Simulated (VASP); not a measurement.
# C (C2/m) in VASP: single point with LDA

Aim: the single point of C with LDA.

All numbers are computed with VASP 6.6.1; they aren't measurements. Logs are shortened: lines on timing, memory, paths and dates and some standing lists are left out, and cuts for length are marked.

**1. The cell of the first run**

The structure is monoclinic, space group C2/m (No. 12). Conventional cell: a = 2.446 Å, b = 4.233 Å, c = 13.491 Å, α = 90.00°, β = 93.12°, γ = 90.00°. C (site symmetry 1) has 3 C at 1.41 Å within 1.9 Å. Within 1.9 Å of C (site symmetry 1) lie 3 C at 1.41 Å.

**2. Single point, LDA (the part above a cut slid along it)**

File INCAR:

```
ALGO = Normal
EDIFF = 1E-6
ENCUT = 520
GGA = CA
ISIF = 2
ISMEAR = 0
LASPH = T
LCHARG = T
LELF = T
LREAL = F
LVHAR = T
LWAVE = F
NBANDS = 26
NELM = 100
PREC = Accurate
SIGMA = 0.15
```

File KPOINTS:

```
k-points
0
Gamma
  22 22 4
```

File POSCAR:

```
C
1.0
   -1.2227748566      2.1167364796      0.0000000000
   -1.2227748566     -2.1167364796      0.0000000000
   -0.7336649140      0.0000000000     13.4706447952
C
8
Direct
    0.8791982410      0.0458017590      0.1250000000
    0.7291982410     -0.1041982410      0.6250000000
    0.1541982410      0.3208017590      0.8750000000
    0.3041982410      0.4708017590      0.3750000000
   -0.1791982410      0.6541982410      0.8750000000
   -0.0291982410      0.8041982410      0.3750000000
    0.5458017590      0.3791982410      0.1250000000
    0.3958017590      0.2291982410      0.6250000000
```

Potentials or basis: VASP PAW LDA potentials, release 64 (C).

Started as:

```console
$ cat potpaw_LDA.64/C/POTCAR > POTCAR
$ mpirun -np 1 vasp_std > vasp.out
```

OUTCAR:

```text
EDIFF = 1E-6
   ENCUT = 520
   GGA = CA
   ISIF = 2
   ISMEAR = 0
   LASPH = T
   LREAL = F
   NELM = 100
   PREC = Accurate

 ion  position               nearest neighbor table
   1  0.879  0.046  0.125-   7 1.41   7 1.41   7 1.41
   2  0.729  0.896  0.625-   8 1.41   8 1.41   8 1.41
   3  0.154  0.321  0.875-   5 1.41   5 1.41   5 1.41
   4  0.304  0.471  0.375-   6 1.41   6 1.41   6 1.41
   5  0.821  0.654  0.875-   3 1.41   3 1.41   3 1.41
   6  0.971  0.804  0.375-   4 1.41   4 1.41   4 1.41
   7  0.546  0.379  0.125-   1 1.41   1 1.41   1 1.41
   8  0.396  0.229  0.625-   2 1.41   2 1.41   2 1.41

  LATTYP: Found a base centered monoclinic cell.
 ALAT       =     2.4455497132
 B/A-ratio  =     1.7310925786
 C/A-ratio  =     5.5163912978
 COS(beta)  =    -0.0543833792

  Lattice vectors:

 A1 = (   1.2227748566,  -2.1167364796,   0.0000000000)
 A2 = (   1.2227748566,   2.1167364796,   0.0000000000)
 A3 = (  -0.7336649140,   0.0000000000,  13.4706447952)

Analysis of symmetry for initial positions (statically):
=====================================================================
 Subroutine PRICEL returns:
 Original cell was already a primitive cell.

 Routine SETGRP: Setting up the symmetry group for a
 base centered monoclinic supercell.

 Subroutine GETGRP returns: Found  4 space group operations
 (whereof  1 operations were pure point group operations)
 out of a pool of  4 trial point group operations.

The static configuration has the point symmetry C_1 .
 The point group associated with its full space group is C_2h.

Analysis of symmetry for dynamics (positions and initial velocities):
=====================================================================
 Subroutine PRICEL returns:
 Original cell was already a primitive cell.

 Routine SETGRP: Setting up the symmetry group for a
 base centered monoclinic supercell.

 Subroutine GETGRP returns: Found  4 space group operations
 (whereof  1 operations were pure point group operations)
 out of a pool of  4 trial point group operations.

The dynamic configuration has the point symmetry C_1 .
 The point group associated with its full space group is C_2h.

 Subroutine INISYM returns: Found  4 space group operations
 (whereof  1 operations are pure point group operations),
 and found     1 'primitive' translations

----------------------------------------------------------------------------------------

                                     Primitive cell

  volume of cell :      69.7319

  direct lattice vectors                    reciprocal lattice vectors
    -1.222774857  2.116736480  0.000000000    -0.408906020  0.236212682 -0.022270649
    -1.222774857 -2.116736480  0.000000000    -0.408906020 -0.236212682 -0.022270649
    -0.733664914  0.000000000 13.470644795     0.000000000  0.000000000  0.074235496

  length of vectors
     2.444535063  2.444535063 13.490609156     0.472754213  0.472754213  0.074235496

  position of ions in fractional coordinates (direct lattice)
     0.879198241  0.045801759  0.125000000
     0.729198241  0.895801759  0.625000000
     0.154198241  0.320801759  0.875000000
     0.304198241  0.470801759  0.375000000
     0.820801759  0.654198241  0.875000000
     0.970801759  0.804198241  0.375000000
     0.545801759  0.379198241  0.125000000
     0.395801759  0.229198241  0.625000000

  ion indices of the primitive-cell ions
   primitive index   ion index
                 1           1
                 2           2
                 3           3
                 4           4
                 5           5
                 6           6
                 7           7
                 8           8

----------------------------------------------------------------------------------------

 KPOINTS: k-points

Automatic generation of k-mesh.
 Grid dimensions read from file:
 generate k-points for:   22   22    4

 Generating k-lattice:

  Cartesian coordinates                     Fractional coordinates (reciprocal lattice)
    -0.018586637  0.010736940 -0.001012302     0.045454545  0.000000000  0.000000000
    -0.018586637 -0.010736940 -0.001012302     0.000000000  0.045454545  0.000000000
     0.000000000  0.000000000  0.018558874     0.000000000  0.000000000  0.250000000

  Length of vectors
     0.021488828  0.021488828  0.018558874

  Shift w.r.t. Gamma in fractional coordinates (k-lattice)
     0.000000000  0.000000000  0.000000000

 Subroutine IBZKPT returns following result:
 ===========================================

 Found    519 irreducible k-points:

 Following reciprocal coordinates:
            Coordinates               Weight
  0.000000  0.000000  0.000000      1.000000
  0.045455  0.000000 -0.000000      4.000000
  0.090909  0.000000 -0.000000      4.000000
  0.136364  0.000000  0.000000      4.000000
  0.181818  0.000000  0.000000      4.000000
  0.227273 -0.000000  0.000000      4.000000
[... 16 lines left out ...]
  0.500000  0.045455  0.000000      4.000000
 -0.454545  0.045455 -0.000000      4.000000
 [... further k-points ...]
   k-points           NKPTS =    519   k-points in BZ     NKDIM =    519   number of bands    NBANDS=     26
   number of dos      NEDOS =    301   number of ions     NIONS =      8
   total plane-waves  NPLWV =  32400
   dimension x,y,z NGX =    18 NGY =   18 NGZ =  100
   dimension x,y,z NGXF=    36 NGYF=   36 NGZF=  200
   ions per type =               8
   NGX,Y,Z   is equivalent  to a cutoff of  12.24, 12.24, 12.32 a.u.
   NGXF,Y,Z  is equivalent  to a cutoff of  24.48, 24.48, 24.65 a.u.
 SYSTEM =  unknown system
   PREC   = accura    normal or accurate (medium, high low for compatibility)
   ISTART =      0    job   : 0-new  1-cont  2-samecut
   ICHARG =      2    charge: 1-file 2-atom 10-const
   ISPIN  =      1    spin polarized calculation?
   LNONCOLLINEAR =      F non collinear calculations
   LSORBIT =      F    spin-orbit coupling
   LASPH  =      T    aspherical Exc in radial PAW
   ENCUT  =  520.0 eV  38.22 Ry    6.18 a.u.   4.55  4.55 25.08*2*pi/ulx,y,z
   NELM   =    100;   NELMIN=  2; NELMDL= -5     # of ELM steps
   EDIFF  = 0.1E-05   stopping-criterion for ELM
   LREAL  =      F    real-space projection
   EDIFFG = 0.1E-04   stopping-criterion for IOM
   NSW    =      0    number of steps for IOM
   IBRION =     -1    ionic relax: 0-MD 1-quasi-New 2-CG
   NFREE  =      0    steps in history (QN), initial steepest desc. (CG)
   ISIF   =      2    stress and relaxation
   ISYM   =      2    0-nonsym 1-usesym 2-fastsym
   POTIM  = 0.5000    time-step for ionic-motion
   TEBEG  =    0.0;   TEEND  =   0.0 temperature during run
   PSTRESS=    0.0 pullay stress
   NELECT =      32.0000    total number of electrons
   NUPDOWN=      -1.0000    fix difference up-down
   EMIN   =  10.00;   EMAX   =-10.00  energy-range for DOS
   EFERMI =   0.00;   METHOD = LEGACY
   ISMEAR =     0;   SIGMA  =   0.15  broadening in eV -4-tet -1-fermi 0-gaus
   EFERMI_NEDOS =   21; number of points for ismear=-14 and -15
   IALGO  =     38    algorithm
   IMIX   =      4    mixing-type and parameters
     AMIX     =   0.40;   BMIX     =  1.00
     AMIX_MAG =   1.60;   BMIX_MAG =  1.00
  volume/ion in A,a.u.               =       8.72        58.82
  Fermi-wavevector in a.u.,A,eV,Ry     =   1.262741  2.386234 21.694690  1.594515
  Thomas-Fermi vector in A             =   2.396134
   LORBIT       =      0    0 simple, 1 ext, 2 COOP (PROOUT), +10 PAW based schemes
   GGA     = CA    functional components
   LHFCALC =     F    Hartree Fock is set to
   AEXX    =    0.0000 exact exchange contribution
   IVDW    =     0    specifies the selected vdW correction
   LEPSILON=     F    determine dielectric tensor
   LRPA    =     F    only Hartree local field effects (RPA)
 non-spin polarized calculation
 Gauss-broadening in eV      SIGMA  =   0.15
  energy-cutoff  :      520.00
  volume of cell :       69.73
 maximum number of plane-waves:      1911
   NGX =  9   NGY =  9   NGZ = 51

 number of electron      31.9999998 magnetization

 Free energy of the ion-electron system (eV)
  ---------------------------------------------------
  ext. energy  EPLUGINS =         0.00000000
  ---------------------------------------------------
  free energy    TOTEN  =       -80.86771338 eV

  energy without entropy =      -80.86627497  energy(sigma->0) =      -80.86699417

 E-fermi :   4.6659     XC(G=0): -10.7763

 val. band max:        4.6275214851   @ k =   0.3182   0.3182   0.2500
 cond. band min:       4.7496812133   @ k =   0.3182   0.3182   0.5000
 fundamental gap:      0.1221597281
 Fermi energy:         4.6658795983

 k-point     1 :       0.0000    0.0000    0.0000
  band No.  band energies     occupation
      1     -14.9530      2.00000
      2     -14.8034      2.00000
      3     -14.8030      2.00000
      4     -14.6429      2.00000
      5      -4.0642      2.00000
      6      -3.1624      2.00000
[... 18 lines left out ...]
     25      13.1583      0.00000
     26      13.1786      0.00000

 k-point     2 :       0.0455    0.0000   -0.0000
  band No.  band energies     occupation
      1     -14.9032      2.00000
      2     -14.7572      2.00000
      3     -14.7506      2.00000
      4     -14.5941      2.00000
      5      -4.0027      2.00000
      6      -3.1225      2.00000
[... 18 lines left out ...]
     25      13.3626      0.00000
     26      13.3653      0.00000

 k-point     3 :       0.0909    0.0000   -0.0000
  band No.  band energies     occupation
      1     -14.7540      2.00000
      2     -14.6127      2.00000
      3     -14.5996      2.00000
      4     -14.4480      2.00000
      5      -3.8187      2.00000
      6      -2.9648      2.00000
[... 572 lines left out ...]
 k-point    23 :       0.5000    0.0455    0.0000
  band No.  band energies     occupation
      1      -9.7024      2.00000
      2      -9.6353      2.00000
      3      -9.5919      2.00000
      4      -9.5293      2.00000
      5      -8.3965      2.00000
      6      -8.3442      2.00000
[... 18 lines left out ...]
     25      15.1021      0.00000
     26      16.3278      0.00000

 k-point    24 :      -0.4545    0.0455   -0.0000
  band No.  band energies     occupation
      1     -10.5634      2.00000
      2     -10.4774      2.00000
      3     -10.4334      2.00000
      4     -10.3434      2.00000
      5      -7.4213      2.00000
      6      -7.3637      2.00000
[... 18 lines left out ...]
     25      13.9734      0.00000
     26      15.5355      0.00000

 [... further k-points ...]

------------------------ aborting loop because EDIFF is reached ----------------------------------------

  FORCE on cell =-STRESS in cart. coord.  units (eV):
  Direction    XX          YY          ZZ          XY          YZ          ZX
  --------------------------------------------------------------------------------------
  -------------------------------------------------------------------------------------
  Total        0.5025325      0.5340269      0.0932133      0.0000000      0.0000000      0.1052851
  in kB       11.5463061     12.2699286      2.1416913      0.0000000      0.0000000      2.4190547
  external PRESSURE =       8.6526420 kB  Pullay stress =       0.0000000 kB

 VOLUME and BASIS-vectors are now :
 -----------------------------------------------------------------------------
  energy-cutoff  :      520.00
  volume of cell :       69.73
      direct lattice vectors                 reciprocal lattice vectors
    -1.222774857  2.116736480  0.000000000    -0.408906020  0.236212682 -0.022270649
    -1.222774857 -2.116736480  0.000000000    -0.408906020 -0.236212682 -0.022270649
    -0.733664914  0.000000000 13.470644795     0.000000000  0.000000000  0.074235496

 POSITION                                       TOTAL-FORCE (eV/Angst)
 -----------------------------------------------------------------------------------
     -1.22277      1.76408      1.68383         0.013695     -0.002112      0.024782
     -2.44555     -0.35266      8.41915        -0.000628     -0.002781      0.000556
     -1.22277     -0.35266     11.78681        -0.013695     -0.002112     -0.024782
     -1.22277     -0.35266      5.05149         0.000628     -0.002781     -0.000556
     -2.44555      0.35266     11.78681        -0.013695      0.002112     -0.024782
     -2.44555      0.35266      5.05149         0.000628      0.002781     -0.000556
     -1.22277      0.35266      1.68383         0.013695      0.002112      0.024782
     -1.22277      0.35266      8.41915        -0.000628      0.002781      0.000556
 -----------------------------------------------------------------------------------
    total drift:                               -0.000003     -0.000000      0.000003

  FREE ENERGIE OF THE ION-ELECTRON SYSTEM (eV)
  ---------------------------------------------------
  free  energy   TOTEN  =       -80.8677133829 eV

  energy  without entropy=      -80.8662749662  energy(sigma->0) =      -80.86699417
```

Wall time 16 min (1 thread of Intel Xeon 8259CL, shared host); peak memory 0.63 GiB.

Results:

- Free energy: -80.8677 eV
- Pressure: 0.9 GPa
- Largest force: 0.028 eV/Å
- Band gap on the k mesh: zero (bands 16 and 17 overlap by 0.05 eV)

Forces on the atoms (eV/Å):
```
C    0.014 -0.002  0.025
C   -0.001 -0.003  0.001
C   -0.014 -0.002 -0.025
C    0.001 -0.003 -0.001
C   -0.014  0.002 -0.025
C    0.001  0.003 -0.001
C    0.014  0.002  0.025
C   -0.001  0.003  0.001
```

Stress tensor (GPa, compression positive):
```
1.15 0.00 0.24
0.00 1.23 0.00
0.24 0.00 0.21
```

Levels at points of the mesh, in eV from the Fermi level:
```tsv
k point	band 12	band 13	band 14	band 15	band 16	band 17	band 18	band 19	band 20	band 21
(0.00, 0.00, 0.00)	-2.98	-2.98	-2.97	-2.97	-2.97	3.76	6.39	6.40	8.44	8.44
(0.50, 0.00, 0.00)	-6.42	-2.73	-2.45	-2.44	-2.15	1.30	1.70	1.76	2.09	7.65
(0.50, 0.50, 0.00)	-6.41	-3.08	-2.40	-2.40	-1.62	0.86	1.59	1.63	2.52	7.57
(0.00, 0.00, 0.50)	-2.98	-2.98	-2.97	-2.97	-2.97	4.50	4.51	8.43	8.44	8.46
(0.50, 0.00, 0.50)	-6.42	-2.73	-2.45	-2.44	-2.15	1.32	1.72	1.74	2.06	7.65
(0.50, 0.50, 0.50)	-6.41	-2.89	-2.88	-1.87	-1.86	1.05	1.09	2.21	2.24	7.55
```

Caveat: the cell differs from its parent crystal (the part above a cut slid along it).

The gap in the log of VASP goes by the Fermi energy; the results here count the filled bands.